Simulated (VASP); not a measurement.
Wanted: the native input for a VASP 6.6.1 run.

* Task: relaxation of cell and atoms
* Functional: PBE
* Potentials or basis: VASP PAW PBE potentials, release 64 (K_sv, Na_pv, Bi_d, O)
* Cutoff: 600 eV
* k mesh: 10 × 10 × 6
* Occupations: gaussian, width 0.1 eV
* Spin: no spin polarisation
* Dipole correction: no
* Further INCAR settings: ALGO = Fast; EDIFF = 1e-06; IBRION = 2; EDIFFG = -0.01; NSW = 100; ISIF = 3

The structure of KNaBi2O6 lies in POSCAR:

```
KNaBi2O6
1.0
    4.2551026600      0.0000000000      0.0000000000
    0.0000000000      4.2551026600      0.0000000000
    0.0000000000      0.0000000000      8.5290508100
K Na Bi O
1 1 2 6
Direct
    0.5000000000      0.5000000000      0.5000000000
    0.5000000000      0.5000000000      0.0000000000
    0.0000000000      0.0000000000      0.7506995100
    0.0000000000      0.0000000000      0.2493004900
    0.5000000000      0.0000000000      0.7509667200
    0.5000000000      0.0000000000      0.2490332800
    0.0000000000      0.0000000000      0.5000000000
    0.0000000000      0.0000000000      0.0000000000
    0.0000000000      0.5000000000      0.7509667200
    0.0000000000      0.5000000000      0.2490332800
```

One way to write it, as run:

INCAR

```
PREC = Accurate
ENCUT = 600
EDIFF = 1E-6
ISMEAR = 0
SIGMA = 0.1
LREAL = F
LASPH = T
NELM = 80
ALGO = Fast
ISIF = 3
LWAVE = F
LCHARG = F
GGA = PE
IBRION = 2
NSW = 100
EDIFFG = -0.01
KPAR = 4
```

KPOINTS

```
regular mesh
0
Gamma
  10 10 6
```

Potentials or basis: VASP PAW PBE potentials, release 64 (K_sv, Na_pv, Bi_d, O).

The run is started by

```bash
$ cat potpaw_PBE.64/K_sv/POTCAR potpaw_PBE.64/Na_pv/POTCAR potpaw_PBE.64/Bi_d/POTCAR potpaw_PBE.64/O/POTCAR > POTCAR
$ mpirun -np 4 vasp_std > vasp.out
```

Results of the run:

```json
{
 "Relaxed volume": "15.31 Å³/atom",
 "Relaxed cell": "a = 4.246 Å, b = 4.246 Å, c = 8.493 Å, α = 90.00°, β = 90.00°, γ = 90.00°",
 "Space group after relaxing (to 0.1 Å)": "P4/mmm (No. 123)",
 "Energy gained by relaxing": "3.3 meV/atom",
 "Ionic steps": "12",
 "Pressure after relaxing": "0.0 GPa",
 "Largest force after relaxing": "0.006 eV/Å",
 "Band gap on the k mesh": "zero (bands 41 and 42 overlap by 0.84 eV)"
}
```

Caveat: spin-orbit coupling is left out, which moves the levels of the heavy elements.

Run time: 49 min on 4 MPI ranks on Oxide Virtual Turin-like Processor, on a shared host, peak memory 0.79 GiB a rank.
